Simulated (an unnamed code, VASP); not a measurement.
# Two plane-wave programs on Al4Cu

```
Al Cu
1.0
     2.85980    0.00000    0.00000
    -1.42990    2.47666    0.00000
     0.00000    0.00000   22.02333
Al Cu
8 2
Direct
  0.33333 0.66667 0.89167
  0.33333 0.66667 0.10833
  0.33333 0.66667 0.31890
  0.33333 0.66667 0.50000
  0.33333 0.66667 0.68110
  0.66667 0.33333 0.00000
  0.66667 0.33333 0.21316
  0.66667 0.33333 0.78684
  0.66667 0.33333 0.41008
  0.66667 0.33333 0.58992
```

Alike in both runs: task relaxation of cell and atoms; functional PBE; k mesh 18 × 18 × 2; occupations gaussian, width 0.1 eV; no spin polarisation.

|  | VASP | unnamed code |
| --- | --- | --- |
| version | VASP 6.6.1 | unnamed code |
| potentials or method | VASP PAW PBE potentials, release 64 (Al, Cu) | scalar-relativistic, plane waves, PAW |
| plane-wave cutoff (eV) | 600 | 420 |
| valence electrons in the cell | 46 | 62 |

The unnamed code gave:

```
gap on the k mesh at the Fermi level, each at its own relaxed structure (eV)  : none
relaxed volume (Å³/atom)                                                      : 15.49
relaxed length of the cell vector where the two differ most in proportion (Å) : 22.431
```

**Question.** Which values does VASP return?

**Answer.** gap on the k mesh at the Fermi level, each at its own relaxed structure (eV): none; relaxed volume (Å³/atom): 15.50; relaxed length of the cell vector where the two differ most in proportion (Å): 22.459.

A gap of «none» marks a metal or a gap that the smearing closes. VASP's potentials hold 46 valence electrons a cell and the unnamed code's 62, so a difference there can come from the potentials and not from the codes.

Run times:

- unnamed code: 6.5 min of wall time on 1 thread of an Intel Xeon at 2.7 GHz, started by `dft run input.yaml --threads 1 --pin off --max-ram 2560MiB --backend cpu --events-out ev --progress --plain --runs-dir out`.

Each run was timed once on a host shared with other jobs, which can slow it. The unnamed code's time covers its whole relaxation, of 7 steps. The unnamed code was a development build.
